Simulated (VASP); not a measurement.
Set up this calculation in VASP 6.6.1, as the native input.

| Item | Value |
| --- | --- |
| Task | relaxation of cell and atoms |
| Functional | PBEsol |
| Potentials or basis | VASP PAW PBE potentials, release 64 (K_sv, Cl) |
| Cutoff | 500 eV |
| k mesh | 6 × 6 × 6 |
| Occupations | gaussian, width 0.1 eV |
| Spin | no spin polarisation |
| Target pressure | 39.6 GPa |
| Dipole correction | no |
| Further INCAR settings | ALGO = Normal; EDIFF = 1e-07; IBRION = 2; EDIFFG = -0.05; NSW = 80; ISIF = 3 |

The structure of KCl lies in POSCAR:

```
KCl
1.0
    3.6340000000      0.0000000000      0.0000000000
    0.0000000000      3.6340000000      0.0000000000
    0.0000000000      0.0000000000      3.6340000000
K Cl
1 1
Direct
    0.0000000000      0.0000000000      0.0000000000
    0.5000000000      0.5000000000      0.5000000000
```

The input as run:

INCAR

```
SYSTEM = KCl
  PREC = Accurate
  ENCUT = 500
  EDIFF = 1E-7
  ISMEAR = 0
  SIGMA = 0.1
  LREAL = .False.
  LASPH = .True.
  NELM = 120
  ALGO = Normal
  ISIF = 3
  LWAVE = .False.
  LCHARG = .False.
  GGA = PS
  IBRION = 2
  NSW = 80
  EDIFFG = -0.05
  PSTRESS = 396.0
  GGA_COMPAT = .False.
  NELMIN = 4
```

KPOINTS

```
Automatic mesh
0
Gamma
  6 6 6
  0 0 0
```

Potentials or basis: VASP PAW PBE potentials, release 64 (K_sv, Cl).

Launch:

```console
$ cat potpaw_PBE.64/K_sv/POTCAR potpaw_PBE.64/Cl/POTCAR > POTCAR
$ mpirun -np 1 vasp_std > vasp.out
```

It gave:

| Item | Value |
| --- | --- |
| Relaxed volume | 15.70 Å³/atom |
| Relaxed cell | a = 3.155 Å, b = 3.155 Å, c = 3.155 Å, α = 90.00°, β = 90.00°, γ = 90.00° |
| Space group after relaxing (to 0.1 Å) | Pm-3m (No. 221) |
| Energy change on relaxing (the run minimises the enthalpy) | +775.4 meV/atom |
| Ionic steps | 5 |
| Pressure after relaxing | 39.7 GPa |
| Band gap on the k mesh | 4.84 eV (least direct gap 5.01 eV) |

Caveat: the cell is relaxed towards a set pressure, so the run minimises the enthalpy, not the energy; the volume moved by over 15 % at a fixed basis, so the end points are rough; the PAW data sets were made with another functional, which shifts forces and pressure a little.

Run time: 42 s on 1 thread of AMD EPYC 7R13 Processor (Zen 3), with other jobs on the host, peak memory 0.14 GiB.
